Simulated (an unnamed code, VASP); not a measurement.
## One calculation of Be16H, two programs

```
CELL_PARAMETERS angstrom
-2.29000 -3.96640 0.00000
3.43500 -1.98320 0.00000
0.00000 0.00000 7.17686
ATOMIC_POSITIONS crystal
Be 0.75005 0.50775 0.99676
Be 0.49240 0.33861 0.25314
Be 0.74997 0.49561 0.50189
Be 0.49883 0.33412 0.75059
Be 0.49284 0.99613 0.99681
Be 0.24988 0.83079 0.25042
Be 0.49874 0.99897 0.49911
Be 0.24994 0.83138 0.74694
Be 0.24988 0.50191 0.99996
Be 0.00763 0.33850 0.25316
Be 0.24995 0.50204 0.50288
Be 0.00108 0.33412 0.75062
Be 0.00716 0.99627 0.99682
Be 0.75004 0.82279 0.25277
Be 0.00116 0.99896 0.49909
Be 0.74997 0.83649 0.74766
H 0.74921 0.15901 0.12301
```

Alike in both runs: functional PBE; k mesh 5 × 6 × 4; occupations gaussian, width 0.05 eV; no spin polarisation.

The unnamed code relaxed the structure, and its values are those at the end. VASP's run is a single point on that final structure, the one shown.

|  | VASP | unnamed code |
| --- | --- | --- |
| version | VASP 6.6.1 | unnamed code |
| potentials or method | VASP PAW PBE potentials, release 64 (Be, H) | scalar-relativistic, plane waves, PAW |
| plane-wave cutoff (eV) | 520 | 420 |
| valence electrons in the cell | 33 | 33 |

|  | VASP | unnamed code | unnamed code less VASP |
| --- | --- | --- | --- |
| rms of the force components (eV/Å) | 0.008 | 0.008 | -0.0004 |

Time and hardware:

|  | unnamed code | VASP |
| --- | --- | --- |
| wall time | 13 s | not given |
| run on | 2 threads | 1 core |
| processor | AMD EPYC 9R45 (Zen 5) | virtual AMD Turin |
| launch command | `dft run input.yaml --threads 2 --pin off --max-ram 5120MiB --backend cpu --events-out ev --progress --plain --runs-dir out` | `mpirun -np 1 vasp_std > vasp.out` |

Each time is that of a single run on a shared host, so it is rough. The unnamed code's time covers its whole relaxation, of 4 steps. The unnamed code was a development build.
